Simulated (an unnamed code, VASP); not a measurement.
## MgO in VASP and in the unnamed code

INCAR

```
  PREC = Accurate
  ENCUT = 520
  EDIFF = 1E-6
  ISMEAR = 0
  SIGMA = 0.02
  LREAL = F
  LASPH = T
  NELM = 120
  ALGO = Normal
  ISIF = 2
  LWAVE = F
  LCHARG = F
  LDIPOL = T
  IDIPOL = 3
  DIPOL = 0.5 0.5 0.500
  NBANDS = 11
  GGA_COMPAT = F
  NELMDL = -8
```

File KPOINTS:

```
Automatic mesh
0
Gamma
  9 9 1
```

Contents of POSCAR:

```
MgO
1.0
    3.2080000000      0.0000000000      0.0000000000
   -1.6040000000      2.7782094953      0.0000000000
    0.0000000000      0.0000000000     28.0000000000
Mg O
1 1
Direct
    0.3333333333      0.6666666667      0.5127500000
    0.6666666667      0.3333333333      0.4872500000
```

Input for the unnamed code:

```yaml
crystal:
  lattice:
    - [3.208, 0.0, 0.0]
    - [-1.604, 2.7782094953, 0.0]
    - [0.0, 0.0, 28.0]
  atoms:
    - { symbol: Mg, position: [0.3333333333, 0.6666666667, 0.51275] }
    - { symbol: O, position: [0.6666666667, 0.3333333333, 0.48725] }
  periodic: [true, true, false]
basis:
  ecutwfc: 420
kpoints:
  mp_grid: { grid: [9, 9, 1] }
hamiltonian:
  xc: lda
scf:
  occupations: { method: gaussian, width: 0.02 }
output:
  forces: true
  stress: true
  eigenvalues: true
```

Alike in both runs: task single point; functional LDA; k mesh 9 × 9 × 1; occupations gaussian, width 0.02 eV; no spin polarisation.

```csv
,VASP,unnamed code
version,VASP 6.6.1,unnamed code
potentials or method,"VASP PAW LDA potentials, release 64 (Mg, O), cutoff 520 eV","scalar-relativistic, plane waves, PAW"
valence electrons in the cell,8,16
```

|  | VASP | unnamed code | unnamed code less VASP |
| --- | --- | --- | --- |
| gap on the k mesh at the Fermi level (eV) | 1.00 | 1.02 | +0.023 |
| least direct gap on the mesh (eV) | 1.00 | 1.02 | +0.023 |
| rms of the force components (eV/Å) | 2.085 | 2.066 | -0.0191 |

LDA's correlation is that of Perdew and Zunger in VASP and of Perdew and Wang (1992) in the unnamed code. Atom by atom the forces differ by 0.019 eV/Å (rms over components). VASP's potentials hold 8 valence electrons a cell and the unnamed code's 16, so a difference there can come from the potentials and not from the codes.

Time and hardware:

- unnamed code: 0.67 s of wall time on 4 threads of an Intel Xeon 6975P-C (Granite Rapids), started by `dft run input.yaml --threads 4 --pin off --max-ram 12288MiB --backend cpu --events-out ev --progress --plain --runs-dir out`.

Each time is that of a single run on a shared host, so it is rough. A time includes anything else that the run computed. The unnamed code was a development build. These times show the scale of the cost.
